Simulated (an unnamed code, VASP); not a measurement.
NbPdSe4 in VASP and in the unnamed code

```
CELL_PARAMETERS angstrom
3.62281 0.00000 0.00000
-1.81140 3.13745 0.00000
0.00000 0.00000 13.12454
ATOMIC_POSITIONS crystal
Nb 0.00000 0.00000 0.50000
Pd 0.00000 0.00000 0.00000
Se 0.33333 0.66667 0.89506
Se 0.33333 0.66667 0.37796
Se 0.66667 0.33333 0.62204
Se 0.66667 0.33333 0.10494
```

Change from the starting cell: species swapped into the ZrTaTe4 type (P-3m1, No. 164).

Alike in both runs: functional PBE; k mesh 6 × 6 × 2; occupations gaussian, width 0.1 eV; no spin polarisation.

The unnamed code relaxed the structure, and its values are those at the end. VASP's run is a single point on that final structure, the one shown.

|  | VASP | unnamed code |
| --- | --- | --- |
| version | VASP 6.6.1 | unnamed code |
| potentials or method | VASP PAW PBE potentials, release 64 (Nb_sv, Pd, Se) | scalar-relativistic, plane waves, PAW |
| plane-wave cutoff (eV) | 520 | 420 |
| valence electrons in the cell | 47 | 95 |

|  | VASP | unnamed code | unnamed code less VASP |
| --- | --- | --- | --- |
| gap on the k mesh at the Fermi level (eV) | none | none | - |
| pressure (GPa) | 0.0 | 0.0 | +0.01 |
| rms of the force components (eV/Å) | 0.003 | 0.003 | 0.0000 |

A gap of «none» marks a metal or a gap that the smearing closes. The functional is the same, so the differences come from potentials, cutoffs and numerics. VASP's potentials hold 47 valence electrons a cell and the unnamed code's 95, so a difference there can come from the potentials and not from the codes.

Time and hardware:

- unnamed code: 33 s of wall time on 1 thread of an AMD EPYC 7R43 (Zen 3), started by `dft run input.yaml --threads 1 --pin off --max-ram 2560MiB --backend cpu --events-out ev --progress --plain --runs-dir out`.

Each time is that of a single run on a shared host, so it is rough. The unnamed code's time covers its whole relaxation, of 6 steps. The unnamed code was a development build. These times show the scale of the cost.
